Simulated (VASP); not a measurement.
Wanted: the native input for a VASP 6.6.1 run.

```
Task                   : single point
Functional             : PBE
Potentials or basis    : VASP PAW PBE potentials, release 64 (Mo_sv)
Cutoff                 : 400 eV
k mesh                 : 10 × 10 × 1
Occupations            : methfessel-paxton, width 0.1 eV
Spin                   : no spin polarisation
Dipole correction      : yes
Further INCAR settings : ALGO = Normal; EDIFF = 1e-06; NBANDS = 28; NELMDL = -8
```

The structure of Mo lies in POSCAR:

```
Mo
1.0
    3.1646185120      0.0000000000      0.0000000000
    0.0000000000      3.1646185120      0.0000000000
    0.0000000000      0.0000000000     21.8744253820
Mo
3
Direct
    0.5000000000      0.5000000000      0.5684187191
    0.0000000000      0.0000000000      0.6393075806
    0.5000000000      0.5000000000      0.7040027157
```

These files were run (other wordings do the same):

INCAR

```
PREC     = Accurate       # precision mode
ENCUT    = 400            # plane-wave cutoff, eV
EDIFF    = 1E-6           # SCF threshold, eV
ISMEAR   = 1              # smearing method
SIGMA    = 0.1            # smearing width, eV
LREAL    = False          # projectors in reciprocal space
LASPH    = True           # aspherical terms in the spheres
NELM     = 120            # most SCF steps
ALGO     = Normal         # electronic algorithm
ISIF     = 2              # what is computed and relaxed
LWAVE    = False          # write WAVECAR
LCHARG   = True           # write CHGCAR
LDIPOL   = True         
IDIPOL   = 3            
DIPOL    = 0.5 0.5 0.637
GGA      = PE             # functional
LELF     = True           # ELF
LVHAR    = True         
LVACPOTAV= True         
NBANDS   = 28             # bands
GGA_COMPAT= False        
NELMDL   = -8
```

KPOINTS

```
regular mesh
0
Gamma
  10 10 1
```

Potentials or basis: VASP PAW PBE potentials, release 64 (Mo_sv).

Command:

```console
$ cat potpaw_PBE.64/Mo_sv/POTCAR > POTCAR
$ mpirun -np 1 vasp_std > vasp.out
```

Results of the run:

* Largest force: 0.654 eV/Å
* Band gap on the k mesh: zero (bands 21 and 22 overlap by 1.33 eV)

Run time: 2.3 min on 1 thread of Intel(R) Xeon(R) Processor (Emerald Rapids), on a shared host, peak memory 0.29 GiB.
